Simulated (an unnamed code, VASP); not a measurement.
Given: the input of a run of the unnamed code on TePb.

The input input.yaml:

```yaml
crystal:
  lattice:
    - [4.0807831442, 0.0, 0.0]
    - [0.0, 4.0807831442, 0.0]
    - [0.0, 0.0, 4.0807831442]
  atoms:
    - { symbol: Pb, position: [0.0, 0.0, 0.0] }
    - { symbol: Te, position: [0.5, 0.5, 0.5] }
hamiltonian:
  xc: b3lyp
  pseudopotentials: { kind: paw }
kpoints:
  mp_grid: { grid: [4, 4, 4] }
scf:
  occupations: { method: fermi_dirac, width: 0.05 }
output:
  forces: true
  stress: true
  eigenvalues: true
```

Potentials or basis: unnamed-code PAW.

The run is started by

```console
$ dft run input.yaml --threads 2 --pin off --max-ram 5632MiB --backend cpu --events-out ev --progress --plain --runs-dir out
```

Task: Set up the same calculation for VASP 6.6.1. Potentials there: VASP PAW PBE potentials, release 64 (Pb_d, Te).

Result: As run (the cutoff follows the program's own potentials):

POSCAR

```
TePb
1.0
    4.0807831442      0.0000000000      0.0000000000
    0.0000000000      4.0807831442      0.0000000000
    0.0000000000      0.0000000000      4.0807831442
Pb Te
1 1
Direct
    0.0000000000      0.0000000000      0.0000000000
    0.5000000000      0.5000000000      0.5000000000
```

INCAR.step1

```
PREC = Accurate
ENCUT = 520
EDIFF = 1E-5
ISMEAR = -1
SIGMA = 0.05
LREAL = False
LASPH = True
NELM = 80
ALGO = Normal
ISIF = 2
LWAVE = True
LCHARG = False
GGA = PE
NBANDS = 17
```

The input INCAR.step2:

```
PREC = Accurate
ENCUT = 520
EDIFF = 1E-6
ISMEAR = -1
SIGMA = 0.05
LREAL = False
LASPH = True
NELM = 80
ALGO = Normal
ISIF = 2
LWAVE = False
LCHARG = False
GGA = B3
LHFCALC = True
AEXX = 0.2
AGGAX = 0.72
AGGAC = 0.81
ALDAC = 0.19
PRECFOCK = Normal
ISTART = 1
NBANDS = 17
```

Contents of KPOINTS:

```
regular mesh
0
Gamma
  4 4 4
```

Potentials or basis: VASP PAW PBE potentials, release 64 (Pb_d, Te).

Command:

```sh
$ cat potpaw_PBE.64/Pb_d/POTCAR potpaw_PBE.64/Te/POTCAR > POTCAR
$ cp INCAR.step1 INCAR
$ mpirun -np 1 vasp_std > vasp.out
$ cp INCAR.step2 INCAR
$ mpirun -np 1 vasp_std > vasp.out
```

Both were run:

|  | VASP | unnamed code | unnamed code less VASP |
| --- | --- | --- | --- |
| gap on the k mesh at the Fermi level (eV) | none | none | - |
| pressure (GPa) | 0.2 | 0.2 | +0.05 |

VASP's potentials were made for PBE, not for B3LYP. A gap of «none» marks a metal or a gap that the smearing closes. The functional is the same, so the differences come from potentials, cutoffs and numerics. VASP's potentials hold 20 valence electrons a cell and the unnamed code's 30, so a difference there can come from the potentials and not from the codes.

The k mesh is coarse, so the values compare programs but aren't converged. Spin-orbit coupling is off throughout.

Run times:

|  | unnamed code | VASP |
| --- | --- | --- |
| wall time | 14 s | not given |
| run on | 2 threads | 1 core |
| processor | Arm Neoverse V2 | AMD EPYC 7R43 (Zen 3) |
| launch command | `dft run input.yaml --threads 2 --pin off --max-ram 5632MiB --backend cpu --events-out ev --progress --plain --runs-dir out` | `mpirun -np 1 vasp_std > vasp.out` |

Each time is that of a single run on a shared host, so it is rough. A time includes anything else that the run computed. The unnamed code was a development build.
